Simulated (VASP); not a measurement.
LiH:

```xyz
2
Lattice="0.0000 2.1451 2.1451 2.1451 0.0000 2.1451 2.1451 2.1451 0.0000" Properties=species:S:1:pos:R:3 pbc="T T T"
Li    0.0000    0.0000    0.0000
H     1.0726    1.0726    1.0726
```

Base run:

| Property | Result |
| --- | --- |
| Program | VASP 6.6.1 |
| Functional | r2SCAN |
| Potentials or basis | VASP PAW PBE potentials, release 64 (Li_sv, H) |
| Cutoff | 830 eV |
| k mesh | 8 × 8 × 8 |
| Occupations | gaussian, width 0.01 eV |
| Spin | no spin polarisation |

Its results: band gap on the k mesh 4.78 eV (least direct gap 5.85 eV); pressure -0.1 GPa.

**Question.** The run is repeated on the same cell with these changes: functional from r2SCAN to PBE-based screened hybrid with 30 % exact exchange; cutoff from 830 eV to 650 eV; k mesh from 8 × 8 × 8 to 4 × 4 × 4. What comes out?

**Answer.** Band gap on the k mesh 4.80 eV (least direct gap 5.92 eV); pressure -0.6 GPa.

Several settings changed at once.

Caveats: some runs use coarse meshes; the structure was generated, so it needn't be the stable form of LiH; the PAW data sets were made with another functional, which shifts forces and pressure a little.

A k mesh can miss the band edges.

Of two timed runs behind this (inputs of 2 atoms), the shorter took 29 s of wall time and the longer 59 s, on one MPI rank of Intel Xeon Platinum 8259CL (Skylake/Cascade Lake). For example: r2SCAN single point, 59 s. Launch command: `mpirun -np 1 vasp_std > vasp.out`. The hosts were shared with other jobs, which can slow a run.
